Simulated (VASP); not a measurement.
Runs of VASP 6.6.1 on BP. The structure is that of space group F-43m (No. 216), or close to it. The cells are those of the table. 

```tsv
level	cell	smearing	gap on the mesh (eV)	pressure (GPa)	largest force (eV/Å)
PBE	a = 3.215 Å, angles 60.5°, 2 atoms	fermi-dirac 0.02 eV	(b)	-1.9	0.01
PBE	a = 3.222 Å, angles 61.0°, 2 atoms	fermi-dirac 0.02 eV	1.17	-4.5	0.02
r2SCAN	a = 3.188 Å, angles 58.4°, 2 atoms	gaussian 0.01 eV	1.16	(d)	0.01
PBE	a = 3.238 Å, angles 62.0°, 2 atoms	fermi-dirac 0.02 eV	1.12	-9.1	0.03
r2SCAN	a = 3.215 Å, angles 60.5°, 2 atoms	gaussian 0.01 eV	1.41	-3.5	-
r2SCAN	a = 3.238 Å, angles 62.0°, 2 atoms	gaussian 0.01 eV	1.31	-10.8	-
r2SCAN	a = 3.195 Å, angles 58.9°, 2 atoms	gaussian 0.01 eV	1.29	6.2	-
r2SCAN	a = 3.201 Å, angles 59.5°, 2 atoms	gaussian 0.01 eV	1.38	2.7	-
r2SCAN	a = 3.230 Å, angles 61.5°, 2 atoms	gaussian 0.01 eV	1.34	-8.6	-
PBE	a = 3.230 Å, angles 61.5°, 2 atoms	fermi-dirac 0.02 eV	(c)	-6.9	0.03
r2SCAN	a = 3.182 Å, angles 57.9°, 2 atoms	gaussian 0.01 eV	0.98	14.0	0.01
r2SCAN	a = 3.222 Å, angles 61.0°, 2 atoms	gaussian 0.01 eV	(a)	-6.2	-
```

Alike in all rows: task single point; potentials or basis VASP PAW PBE potentials, release 64 (B, P); no spin polarisation; k mesh 10 × 10 × 10; cutoff (eV) 520.

Fill in the values left out.

(a) 1.37; (b) 1.20; (c) 1.14; (d) 9.9.

Caveats: the PAW data sets were made with another functional, which shifts forces and pressure a little (at least some runs); the cell stands under tension (at least some runs); the cell stands under pressure (at least some runs).

A k mesh can miss the band edges.

Wall-clock times with 2 atoms in the input: PBE single point (4 runs), 19 to 28 s each; r2SCAN single point (8 runs), 75 to 99 s each. They ran on one MPI rank of Intel Xeon 8259CL. Launch command: `mpirun -np 1 vasp_std > vasp.out`. This isn't a like-for-like benchmark. The hosts were shared with other jobs, which can slow a run.
